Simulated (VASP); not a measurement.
# AlGaN2 (Cm) in VASP: a series of runs, part 2 of 2

VASP 6.6.1. Earlier steps stand in the parts before.

### Step 3. Single point, LDA

This run uses another cell than the first one, of 10.92 Å³/atom.

Contents of INCAR:

```
SYSTEM = AlGaN2
PREC = Accurate ; ENCUT = 600
EDIFF = 1E-6 ; ISMEAR = 0
SIGMA = 0.1 ; LREAL = .False.
LASPH = .True. ; NELM = 120
ALGO = Normal ; ISIF = 2
LWAVE = .False. ; LCHARG = .False.
GGA = CA ; NBANDS = 36
GGA_COMPAT = .False.
```

Contents of KPOINTS:

```
Automatic mesh
0
Gamma
  6 6 6
  0 0 0
```

Contents of POSCAR:

```
AlGaN2
1.0
   -3.1505000000      0.0000000000      0.0000000000
    0.0000000000      5.4568260692      0.0000000000
    1.5752500000     -2.7284130346     -5.0835000000
Al Ga N
2 2 4
Direct
    0.0000000000      0.3333333300      0.0000000000
    0.7500000000      0.4166666700      0.5000000000
    0.5000000000      0.8333333300      0.0000000000
    0.2500000000      0.9166666700      0.5000000000
    0.8115000000      0.1448333300      0.6230000000
    0.3115000000      0.6448333300      0.6230000000
    0.5615000000      0.2281666700      0.1230000000
    0.0615000000      0.7281666700      0.1230000000
```

Potentials or basis: VASP PAW LDA potentials, release 64 (Al, Ga_d, N).

The run is started by

```bash
$ cat potpaw_LDA.64/Al/POTCAR potpaw_LDA.64/Ga_d/POTCAR potpaw_LDA.64/N/POTCAR > POTCAR
$ mpirun -np 1 vasp_std > vasp.out
```

OUTCAR:

```text
SYSTEM = AlGaN2
   PREC = Accurate
   ENCUT = 600
   EDIFF = 1E-6
   ISMEAR = 0
   LREAL = .False.
   LASPH = .True.
   NELM = 120
   ISIF = 2
   GGA = CA

 ion  position               nearest neighbor table
   1  0.000  0.333  0.000-   5 1.92   7 1.92   7 1.92   8 1.92   2 3.13   2 3.13   4 3.13   4 3.13
                             4 3.13   2 3.13
   2  0.750  0.417  0.500-   7 1.92   6 1.92   6 1.92   5 1.92   3 3.13   3 3.13   1 3.13   1 3.13
                             3 3.13   1 3.13
   3  0.500  0.833  0.000-   6 1.92   8 1.92   8 1.92   7 1.92   2 3.13   2 3.13   2 3.13
   4  0.250  0.917  0.500-   8 1.92   5 1.92   5 1.92   6 1.92   1 3.13   1 3.13   1 3.13
   5  0.812  0.145  0.623-   1 1.92   4 1.92   4 1.92   2 1.92
   6  0.312  0.645  0.623-   3 1.92   2 1.92   2 1.92   4 1.92
   7  0.562  0.228  0.123-   2 1.92   1 1.92   1 1.92   3 1.92
   8  0.062  0.728  0.123-   4 1.92   3 1.92   3 1.92   1 1.92

  LATTYP: Found a body centered orthorhombic cell.
 ALAT       =     3.1505000000
 B/A-ratio  =     1.7320508076
 C/A-ratio  =     3.2271068084

  Lattice vectors:

 A1 = (  -1.5752500000,   2.7284130346,   5.0835000000)
 A2 = (   1.5752500000,  -2.7284130346,   5.0835000000)
 A3 = (   1.5752500000,   2.7284130346,  -5.0835000000)

Analysis of symmetry for initial positions (statically):
=====================================================================
 Subroutine PRICEL returns:
 Original cell was already a primitive cell.

 Routine SETGRP: Setting up the symmetry group for a
 body centered orthorhombic supercell.

 Subroutine GETGRP returns: Found  2 space group operations
 (whereof  2 operations were pure point group operations)
 out of a pool of  8 trial point group operations.

The static configuration has the point symmetry C_1h.

Analysis of symmetry for dynamics (positions and initial velocities):
=====================================================================
 Subroutine PRICEL returns:
 Original cell was already a primitive cell.

 Routine SETGRP: Setting up the symmetry group for a
 body centered orthorhombic supercell.

 Subroutine GETGRP returns: Found  2 space group operations
 (whereof  2 operations were pure point group operations)
 out of a pool of  8 trial point group operations.

The dynamic configuration has the point symmetry C_1h.

 Subroutine INISYM returns: Found  2 space group operations
 (whereof  2 operations are pure point group operations),
 and found     1 'primitive' translations

----------------------------------------------------------------------------------------

                                     Primitive cell

  volume of cell :      87.3942

  direct lattice vectors                    reciprocal lattice vectors
    -3.150500000  0.000000000  0.000000000    -0.317409935  0.000000000 -0.098357431
     0.000000000  5.456826069  0.000000000     0.000000000  0.183256711 -0.098357431
     1.575250000 -2.728413035 -5.083500000     0.000000000  0.000000000 -0.196714862

  length of vectors
     3.150500000  5.456826069  5.980603857     0.332299941  0.207983669  0.196714862

  position of ions in fractional coordinates (direct lattice)
     0.000000000  0.333333330  0.000000000
     0.750000000  0.416666670  0.500000000
[... 43 lines left out ...]

 Following reciprocal coordinates:
            Coordinates               Weight
  0.000000  0.000000  0.000000      1.000000
  0.166667  0.000000  0.000000      4.000000
  0.333333  0.000000  0.000000      4.000000
  0.500000  0.000000 -0.000000      2.000000
  0.000000  0.166667  0.000000      2.000000
  0.000000  0.166667 -0.166667      2.000000
[... 16 lines left out ...]
  0.500000  0.333333 -0.333333      4.000000
 -0.333333  0.333333  0.000000      4.000000
 [... further k-points ...]
   k-points           NKPTS =     68   k-points in BZ     NKDIM =     68   number of bands    NBANDS=     36
   number of dos      NEDOS =    301   number of ions     NIONS =      8
   total plane-waves  NPLWV =  64512
   dimension x,y,z NGX =    28 NGY =   48 NGZ =   48
   dimension x,y,z NGXF=    56 NGYF=   96 NGZF=   96
   ions per type =               2   2   4
   NGX,Y,Z   is equivalent  to a cutoff of  14.78, 14.62, 13.34 a.u.
   NGXF,Y,Z  is equivalent  to a cutoff of  29.55, 29.25, 26.69 a.u.
 SYSTEM =  AlGaN2
   PREC   = accura    normal or accurate (medium, high low for compatibility)
   ISTART =      0    job   : 0-new  1-cont  2-samecut
   ICHARG =      2    charge: 1-file 2-atom 10-const
   ISPIN  =      1    spin polarized calculation?
   LNONCOLLINEAR =      F non collinear calculations
   LSORBIT =      F    spin-orbit coupling
   LASPH  =      T    aspherical Exc in radial PAW
   ENCUT  =  600.0 eV  44.10 Ry    6.64 a.u.   6.29 10.90 11.94*2*pi/ulx,y,z
   NELM   =    120;   NELMIN=  2; NELMDL= -5     # of ELM steps
   EDIFF  = 0.1E-05   stopping-criterion for ELM
   LREAL  =      F    real-space projection
   EDIFFG = 0.1E-04   stopping-criterion for IOM
   NSW    =      0    number of steps for IOM
   IBRION =     -1    ionic relax: 0-MD 1-quasi-New 2-CG
   NFREE  =      0    steps in history (QN), initial steepest desc. (CG)
   ISIF   =      2    stress and relaxation
   ISYM   =      2    0-nonsym 1-usesym 2-fastsym
   POTIM  = 0.5000    time-step for ionic-motion
   TEBEG  =    0.0;   TEEND  =   0.0 temperature during run
   PSTRESS=    0.0 pullay stress
   NELECT =      52.0000    total number of electrons
   NUPDOWN=      -1.0000    fix difference up-down
   EMIN   =  10.00;   EMAX   =-10.00  energy-range for DOS
   EFERMI =   0.00;   METHOD = LEGACY
   ISMEAR =     0;   SIGMA  =   0.10  broadening in eV -4-tet -1-fermi 0-gaus
   EFERMI_NEDOS =   21; number of points for ismear=-14 and -15
   IALGO  =     38    algorithm
   IMIX   =      4    mixing-type and parameters
     AMIX     =   0.40;   BMIX     =  1.00
     AMIX_MAG =   1.60;   BMIX_MAG =  1.00
  volume/ion in A,a.u.               =      10.92        73.72
  Fermi-wavevector in a.u.,A,eV,Ry     =   1.376940  2.602040 25.796167  1.895965
  Thomas-Fermi vector in A             =   2.502139
   LORBIT       =      0    0 simple, 1 ext, 2 COOP (PROOUT), +10 PAW based schemes
   GGA     = CA    functional components
   LHFCALC =     F    Hartree Fock is set to
   AEXX    =    0.0000 exact exchange contribution
   IVDW    =     0    specifies the selected vdW correction
   LEPSILON=     F    determine dielectric tensor
   LRPA    =     F    only Hartree local field effects (RPA)
 non-spin polarized calculation
 Gauss-broadening in eV      SIGMA  =   0.10
  energy-cutoff  :      600.00
  volume of cell :       87.39
 maximum number of plane-waves:      2933
 NGX is ok and might be reduce to    28
   NGX = 13   NGY = 21   NGZ = 23

 number of electron      52.0000005 magnetization

 Free energy of the ion-electron system (eV)
  ---------------------------------------------------
  ext. energy  EPLUGINS =         0.00000000
  ---------------------------------------------------
  free energy    TOTEN  =       -60.59992458 eV

  energy without entropy =      -60.59992458  energy(sigma->0) =      -60.59992458

 E-fermi :   5.9494     XC(G=0): -11.7049

 val. band max:        5.4905366970   @ k =   0.0000   0.0000   0.0000
 cond. band min:       8.4928187859   @ k =   0.0000   0.0000   0.0000
 fundamental gap:      3.0022820889
 Fermi energy:         5.9494329116

 k-point     1 :       0.0000    0.0000    0.0000
  band No.  band energies     occupation
      1     -10.0158      2.00000
      2      -8.9974      2.00000
      3      -8.7214      2.00000
      4      -8.4462      2.00000
      5      -7.6843      2.00000
      6      -7.6370      2.00000
[... 925 lines left out ...]
     35      15.2381      0.00000
     36      15.5021      0.00000

 [... further k-points ...]
[... 5 lines left out ...]
  --------------------------------------------------------------------------------------
  -------------------------------------------------------------------------------------
  Total       -2.6869814     -2.8253088     -1.3827367      0.0000000      0.0485958      0.0000000
  in kB      -49.2598196    -51.7957443    -25.3493980      0.0000000      0.8908950      0.0000000
  external PRESSURE =     -42.1349873 kB  Pullay stress =       0.0000000 kB

 VOLUME and BASIS-vectors are now :
 -----------------------------------------------------------------------------
  energy-cutoff  :      600.00
  volume of cell :       87.39
      direct lattice vectors                 reciprocal lattice vectors
    -3.150500000  0.000000000  0.000000000    -0.317409935  0.000000000 -0.098357431
     0.000000000  5.456826069  0.000000000     0.000000000  0.183256711 -0.098357431
     1.575250000 -2.728413035 -5.083500000     0.000000000  0.000000000 -0.196714862

 POSITION                                       TOTAL-FORCE (eV/Angst)
 -----------------------------------------------------------------------------------
      0.00000      1.81894      0.00000         0.000000     -0.096206     -0.150638
     -1.57525      0.90947     -2.54175         0.000000     -0.003671     -0.114534
     -1.57525      4.54736      0.00000         0.000000      0.065794     -0.103207
      0.00000      3.63788     -2.54175        -0.000000      0.017021     -0.134114
     -1.57525     -0.90947     -3.16702         0.000000      0.831315     -0.491277
     -0.00000      1.81894     -3.16702        -0.000000     -0.834328      0.745889
     -1.57525      0.90947     -0.62527         0.000000      0.851496     -0.186641
     -0.00000      3.63788     -0.62527         0.000000     -0.831421      0.434522
 -----------------------------------------------------------------------------------
    total drift:                                0.000014     -0.000503     -0.000500

  FREE ENERGIE OF THE ION-ELECTRON SYSTEM (eV)
  ---------------------------------------------------
  free  energy   TOTEN  =       -60.5999245792 eV

  energy  without entropy=      -60.5999245792  energy(sigma->0) =      -60.59992458
```

Run time: 6.7 min. Hardware: 1 thread of Oxide Virtual Turin-like, shared host; peak memory 0.32 GiB.

Results:

```
Free energy            : -60.5999 eV
Pressure               : -4.2 GPa
Largest force          : 1.119 eV/Å
Band gap on the k mesh : 3.00 eV
```

Forces on the atoms (eV/Å):
```
Al   0.000 -0.096 -0.151
Al   0.000 -0.004 -0.115
Ga   0.000  0.066 -0.103
Ga   0.000  0.017 -0.134
N    0.000  0.831 -0.491
N    0.000 -0.834  0.746
N    0.000  0.851 -0.187
N    0.000 -0.831  0.435
```

Stress tensor (GPa, compression positive):
```
-4.93  0.00  0.00
 0.00 -5.18  0.09
 0.00  0.09 -2.53
```

Levels at points of the mesh, in eV from the valence-band top:
| k point | band 23 | band 24 | band 25 | band 26 | band 27 | band 28 | band 29 | band 30 |
| --- | --- | --- | --- | --- | --- | --- | --- | --- |
| (0.00, 0.00, 0.00) | -0.92 | -0.07 | -0.03 | 0.00 | 3.00 | 4.58 | 4.84 | 5.42 |
| (0.50, 0.00, 0.00) | -2.33 | -2.28 | -1.25 | -1.15 | 5.87 | 5.98 | 6.62 | 6.86 |
| (0.00, 0.50, 0.00) | -1.06 | -0.86 | -0.51 | -0.42 | 5.01 | 5.25 | 6.60 | 6.89 |
| (0.00, 0.50, 0.50) | -0.89 | -0.73 | -0.67 | -0.52 | 4.95 | 5.37 | 6.48 | 6.85 |
| (0.50, 0.50, 0.00) | -1.69 | -1.63 | -1.61 | -0.82 | 4.61 | 4.73 | 5.35 | 5.72 |
| (0.00, 0.00, 0.50) | -0.52 | -0.51 | -0.50 | -0.41 | 4.90 | 5.16 | 5.65 | 5.75 |

Caveat: the cell stands under tension; forces of over 1 eV/Å act on the atoms, so gaps and moduli don't describe the material at rest.
